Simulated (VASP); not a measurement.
Wanted: the native input for a VASP 6.6.1 run.

```
Task                   : single point
Functional             : PBEsol
Potentials or basis    : VASP PAW PBE potentials, release 64 (W_sv, Se)
Cutoff                 : 520 eV
k mesh                 : 12 × 12 × 2
Occupations            : gaussian, width 0.01 eV
Spin                   : no spin polarisation
Dipole correction      : no
Further INCAR settings : ALGO = Normal; EDIFF = 1e-06; NBANDS = 35
```

The structure of WSe2 lies in POSCAR:

```
WSe2
1.0
    3.2706817664      0.0000000000      0.0000000000
   -1.6353408832      2.8324934974      0.0000000000
    0.0000000000      0.0000000000     23.9843641819
W Se
2 4
Direct
    0.6666666667      0.3333333333      0.1376707446
    0.3333333333      0.6666666667      0.8623292554
    0.3333333333      0.6666666667      0.2073949213
    0.6666666667      0.3333333333      0.9321511489
    0.3333333333      0.6666666667      0.0678488511
    0.6666666667      0.3333333333      0.7926050787
```

One way to write it, as run:

INCAR

```
SYSTEM = WSe2
  ALGO = Normal
  EDIFF = 1E-6
  ENCUT = 520
  GGA = PS
  ISIF = 2
  ISMEAR = 0
  LASPH = .TRUE.
  LCHARG = .FALSE.
  LREAL = .FALSE.
  LWAVE = .FALSE.
  NBANDS = 35
  NELM = 80
  PREC = Accurate
  SIGMA = 0.01
```

KPOINTS

```
k-points
0
G
  12 12 2
  0 0 0
```

Potentials or basis: VASP PAW PBE potentials, release 64 (W_sv, Se).

Run with:

```console
$ cat potpaw_PBE.64/W_sv/POTCAR potpaw_PBE.64/Se/POTCAR > POTCAR
$ mpirun -np 1 vasp_std > vasp.out
```

Results of the run:

- Largest force: 0.061 eV/Å
- Band gap on the k mesh: 1.42 eV (least direct gap 1.64 eV)

Caveat: there is no dipole correction, which matters where the two faces differ; the PAW data sets were made with another functional, which shifts forces and pressure a little; spin-orbit coupling is left out, which moves the levels of the heavy elements.

Wall time 4.8 min on 1 thread of Intel(R) Xeon(R) Platinum 8488C (Sapphire Rapids) (shared host), peak memory 0.46 GiB.
